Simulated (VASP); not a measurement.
# RaSe (F-43m) in VASP: settings compared, part 2 of 2

VASP 6.6.1. The steps go on from the part before.

## (5) Single point, PBE (54.42 Å³/atom)

This run uses another cell than the first one, of 54.42 Å³/atom.

File INCAR:

```
ALGO = Normal ; EDIFF = 1E-6
ENCUT = 500 ; GGA = PE
GGA_COMPAT = False ; ISIF = 2
ISMEAR = 0 ; LASPH = True
LCHARG = False ; LREAL = False
LWAVE = False ; NBANDS = 15
NELM = 120 ; PREC = Accurate
SIGMA = 0.05
```

File KPOINTS:

```
k-points
0
Gamma
  8 8 8
```

File POSCAR:

```
RaSe
1.0
    0.0000000000      3.7894609879      3.7894609879
    3.7894609879      0.0000000000      3.7894609879
    3.7894609879      3.7894609879      0.0000000000
Ra Se
1 1
Direct
    0.0000000000      0.0000000000      0.0000000000
    0.2500000000      0.2500000000      0.2500000000
```

Potentials or basis: VASP PAW PBE potentials, release 64 (Ra_sv, Se).

On the command line:

```bash
> cat potpaw_PBE.64/Ra_sv/POTCAR potpaw_PBE.64/Se/POTCAR > POTCAR
> mpirun -np 1 vasp_std > vasp.out
```

OUTCAR:

```text
EDIFF = 1E-6
   ENCUT = 500
   GGA = PE
   ISIF = 2
   ISMEAR = 0
   LASPH = True
   LREAL = False
   NELM = 120
   PREC = Accurate

 ion  position               nearest neighbor table
   1  0.000  0.000  0.000-
   2  0.250  0.250  0.250-

  LATTYP: Found a face centered cubic cell.
 ALAT       =     7.5789219758

  Lattice vectors:

 A1 = (   0.0000000000,   3.7894609879,   3.7894609879)
 A2 = (   3.7894609879,   0.0000000000,   3.7894609879)
 A3 = (   3.7894609879,   3.7894609879,   0.0000000000)

Analysis of symmetry for initial positions (statically):
=====================================================================
 Subroutine PRICEL returns:
 Original cell was already a primitive cell.

 Routine SETGRP: Setting up the symmetry group for a
 face centered cubic supercell.

 Subroutine GETGRP returns: Found 24 space group operations
 (whereof 24 operations were pure point group operations)
 out of a pool of 48 trial point group operations.

The static configuration has the point symmetry T_d .

Analysis of symmetry for dynamics (positions and initial velocities):
=====================================================================
 Subroutine PRICEL returns:
 Original cell was already a primitive cell.

 Routine SETGRP: Setting up the symmetry group for a
 face centered cubic supercell.

 Subroutine GETGRP returns: Found 24 space group operations
 (whereof 24 operations were pure point group operations)
 out of a pool of 48 trial point group operations.

The dynamic configuration has the point symmetry T_d .

 Subroutine INISYM returns: Found 24 space group operations
 (whereof 24 operations are pure point group operations),
 and found     1 'primitive' translations

----------------------------------------------------------------------------------------
[... 118 lines left out ...]
   GGA     = PE    functional components
   LHFCALC =     F    Hartree Fock is set to
   AEXX    =    0.0000 exact exchange contribution
   IVDW    =     0    specifies the selected vdW correction
   LEPSILON=     F    determine dielectric tensor
   LRPA    =     F    only Hartree local field effects (RPA)
 non-spin polarized calculation
 Gauss-broadening in eV      SIGMA  =   0.05
  energy-cutoff  :      500.00
  volume of cell :      108.83
 maximum number of plane-waves:      2788
   NGX = 19   NGY = 19   NGZ = 19

 number of electron      16.0000003 magnetization

 Free energy of the ion-electron system (eV)
  ---------------------------------------------------
  ext. energy  EPLUGINS =         0.00000000
  ---------------------------------------------------
  free energy    TOTEN  =        -8.22478914 eV

  energy without entropy =       -8.22478914  energy(sigma->0) =       -8.22478914

 E-fermi :   0.4366     XC(G=0):  -6.8990

 val. band max:        0.1326404403   @ k =  -0.2500   0.5000   0.2500
 cond. band min:       2.0933546118   @ k =   0.0000   0.0000   0.0000
 fundamental gap:      1.9607141714
 Fermi energy:         0.4365532321

 k-point     1 :       0.0000    0.0000    0.0000
  band No.  band energies     occupation
      1     -28.3792      2.00000
      2     -10.1982      2.00000
      3     -10.1164      2.00000
      4     -10.1164      2.00000
      5     -10.1164      2.00000
      6      -0.4506      2.00000
      7      -0.4506      2.00000
      8      -0.4506      2.00000
      9       2.0934      0.00000
     10       5.0908      0.00000
     11       5.0908      0.00000
     12       6.5093      0.00000
     13       6.5093      0.00000
     14       6.5093      0.00000
[... 401 lines left out ...]
      2     -11.0815      2.00000
      3     -10.2164      2.00000
      4     -10.1684      2.00000
      5      -9.1106      2.00000
      6      -0.6009      2.00000
      7      -0.2552      2.00000
      8      -0.0688      2.00000
      9       3.7736      0.00000
     10       4.5114      0.00000
     11       5.2560      0.00000
     12       5.5768      0.00000
     13       6.5827      0.00000
     14       7.0755      0.00000
     15       7.9356      0.00000

 [... further k-points ...]

------------------------ aborting loop because EDIFF is reached ----------------------------------------

  FORCE on cell =-STRESS in cart. coord.  units (eV):
  Direction    XX          YY          ZZ          XY          YZ          ZX
  --------------------------------------------------------------------------------------
  -------------------------------------------------------------------------------------
  Total       -0.2836659     -0.2836659     -0.2836659      0.0000000     -0.0000000      0.0000000
  in kB       -4.1759508     -4.1759508     -4.1759508      0.0000000     -0.0000000      0.0000000
  external PRESSURE =      -4.1759508 kB  Pullay stress =       0.0000000 kB

 VOLUME and BASIS-vectors are now :
 -----------------------------------------------------------------------------
  energy-cutoff  :      500.00
  volume of cell :      108.83
      direct lattice vectors                 reciprocal lattice vectors
     0.000000000  3.789460988  3.789460988    -0.131944887  0.131944887  0.131944887
     3.789460988  0.000000000  3.789460988     0.131944887 -0.131944887  0.131944887
     3.789460988  3.789460988  0.000000000     0.131944887  0.131944887 -0.131944887

 POSITION                                       TOTAL-FORCE (eV/Angst)
 -----------------------------------------------------------------------------------
      0.00000      0.00000      0.00000        -0.000000     -0.000000     -0.000000
      1.89473      1.89473      1.89473         0.000000      0.000000      0.000000
 -----------------------------------------------------------------------------------
    total drift:                                0.000000      0.000000      0.000000

  FREE ENERGIE OF THE ION-ELECTRON SYSTEM (eV)
  ---------------------------------------------------
  free  energy   TOTEN  =        -8.2247891381 eV

  energy  without entropy=       -8.2247891381  energy(sigma->0) =       -8.22478914
```

stdout:

```text
POSCAR found type information on POSCAR RaSe
 POSCAR found :  2 types and       2 ions
 scaLAPACK will be used
 LDA part: xc-table for (Slater+PW92), standard interpolation
 POSCAR, INCAR and KPOINTS ok, starting setup
 FFT: planning ... GRIDC
 FFT: planning ... GRID_SOFT
 FFT: planning ... GRID
 WAVECAR not read
 entering main loop
```

It took 2.5 min on 1 thread of Intel Xeon 8259CL, shared host; peak memory 0.28 GiB.

What came out:

* Free energy: -8.2248 eV
* Pressure: -0.4 GPa
* Band gap on the k mesh: 1.96 eV (least direct gap 2.54 eV)

Caveat: spin-orbit coupling is left out, which moves the levels of the heavy elements. A k mesh can miss the band edges.

## (6) Summary

```csv
level,potentials or basis,cell,gap on the mesh (eV),pressure (GPa)
PBEsol,"VASP PAW PBE potentials, release 64 (Ra_sv, Se)","a = 5.324 Å, angles 60.0°, 2 atoms",1.87,-1.0
LDA,"VASP PAW LDA potentials, release 64 (Ra_sv, Se)","a = 5.324 Å, angles 60.0°, 2 atoms",1.71,-1.7
PBE,"VASP PAW PBE potentials, release 64 (Ra_sv, Se)","a = 5.372 Å, angles 60.0°, 2 atoms",1.95,-0.6
PBE,"VASP PAW PBE potentials, release 64 (Ra_sv, Se)","a = 5.359 Å, angles 60.0°, 2 atoms",1.96,-0.4
```

Alike in all rows: task single point; no spin polarisation; k mesh 8 × 8 × 8; cutoff (eV) 500; smearing gaussian 0.05 eV.

Caveats: spin-orbit coupling is left out, which moves the levels of the heavy elements; the PAW data sets were made with another functional, which shifts forces and pressure a little (at least some runs).

Absolute energies hang on the potentials; compare differences alone.
